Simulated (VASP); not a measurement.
Here is a VASP 6.6.1 calculation.

The input INCAR:

```
SYSTEM = H3C2N
PREC = Accurate
ENCUT = 520
EDIFF = 1E-6
ISMEAR = -1
SIGMA = 0.05
LREAL = Auto
LASPH = .True.
NELM = 100
ALGO = Normal
ISIF = 2
LWAVE = .False.
LCHARG = .False.
GGA = PE
IVDW = 12
NBANDS = 72
```

KPOINTS

```
Automatic mesh
0
Gamma
  1 1 1
  0 0 0
```

Contents of POSCAR:

```
H3C2N
1.0
    8.0517480000      0.0000000000      0.0000000000
    0.0000000000      8.0517480000      0.0000000000
    0.0000000000      0.0000000000      8.0517480000
C N H
12 6 18
Direct
    0.6954390525      0.4642966968      0.2515230233
    0.5738008691      0.4567207021      0.1219486750
    0.1863322101      0.6867452881      0.8794860445
    0.1526997616      0.7060081860      1.0542058693
    0.3359767345      0.0796597211      0.1312634226
    0.5162357292      0.0517899964      0.1508243924
    0.7411061548      0.2316515619      0.8209894299
    0.9006864100      0.2722762809      0.7371939609
    0.8188532478      0.8528582862      0.6837024706
    0.7652872395      0.7312573618      0.7940635996
    0.3232589992      0.6264229829      0.4415190341
    0.3942746345      0.7996151891      0.4399914155
    0.4795728828      0.4150527314      0.0228025020
    0.1062129615      0.7277798560      1.1871956251
    0.6657063783      0.0366007481      0.1556556415
    1.0246967491      0.3325116484      0.6957495441
    0.7479618090      0.6368306609      0.9028598511
    0.4303164977      0.9428511672      0.4708542791
    0.6378242339      0.5152297364      0.3702922645
    0.7501476698      0.3361506098      0.2796784003
    0.8064211647      0.5507127148      0.2247959077
    0.0667060122      0.6725868718      0.8280189594
    0.2369795975      0.8057380832      0.8426990015
    0.2666129144      0.5750304158      0.8517280968
    0.2835036566     -0.0234359048      0.0570310944
    0.2720278876      0.0354829784      0.2470643642
    0.3318161473      0.2107244290      0.0992331106
    0.7602572758      0.1241717947      0.9245321637
    0.7061075434      0.3353184923      0.8985129689
    0.6591239567      0.1697147005      0.7305866999
    0.8463876415      0.7756328191      0.5654175963
    0.7281897049      0.9478562916      0.6309685797
    0.9240477968      0.9291646982      0.7241036356
    0.1809420762      0.6121900487      0.4374578042
    0.3407458852      0.5410998953      0.3293943129
    0.3897041984      0.5791661637      0.5516441896
```

Potentials or basis: VASP PAW PBE potentials, release 64 (C, N, H).

Launch:

```console
$ cat potpaw_PBE.64/C/POTCAR potpaw_PBE.64/N/POTCAR potpaw_PBE.64/H/POTCAR > POTCAR
$ mpirun -np 1 vasp_gam > vasp.out
```

Problem. Estimate the dispersion energy per atom.

Solution. -0.046 eV.

Problem. Estimate the band gap on the k mesh.

Solution. 5.36 eV.

Problem. Predict the largest force.

Solution. 4.737 eV/Å.

Stress tensor (GPa, compression positive):
```
-1.89 -0.62 -0.51
-0.62 -3.46 -1.00
-0.51 -1.00  1.18
```

Caveat: the k points lie up to 0.78 Å⁻¹ apart; the atoms stand as in a frame of molecular dynamics.

Timing: the PBE+D3(BJ) single point behind this (36 atoms in its input) took 1.7 min on one MPI rank of Intel Xeon Platinum 8259CL (Skylake/Cascade Lake). The host was shared, so the time is rough.
